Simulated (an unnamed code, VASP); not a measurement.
## One calculation of ScGa, two programs

```xyz
2
Lattice="0.0000 2.6993 2.6993 2.6993 0.0000 2.6993 2.6993 2.6993 0.0000" Properties=species:S:1:pos:R:3 pbc="T T T"
Ga    2.6993    2.6993    2.6993
Sc    0.0000    0.0000    0.0000
```

Alike in both runs: task relaxation of cell and atoms; functional r2SCAN; k mesh 6 × 6 × 6; occupations tetrahedron; no spin polarisation.

|  | VASP | unnamed code |
| --- | --- | --- |
| version | VASP 6.6.1 | unnamed code |
| potentials or method | VASP PAW PBE potentials, release 64 (Ga_d, Sc_sv) | PAW plane waves |
| plane-wave cutoff (eV) | 550 | 500 |
| valence electrons in the cell | 24 | 24 |

VASP gave:

| Property | Result |
| --- | --- |
| gap on the k mesh at the Fermi level, each at its own relaxed structure (eV) | none |
| relaxed volume (Å³/atom) | 21.48 |
| relaxed length of the cell vector where the two differ most in proportion (Å) | 3.931 |

Estimate the unnamed code's values.

gap on the k mesh at the Fermi level, each at its own relaxed structure (eV): none; relaxed volume (Å³/atom): 21.39; relaxed length of the cell vector where the two differ most in proportion (Å): 3.926.

VASP's potentials were made for PBE, not for r2SCAN. A gap of «none» marks a metal or a gap that the smearing closes. The unnamed code's warnings: band table not solved further, forces under tetrahedra, tetrahedron derivatives may miss energy slope.
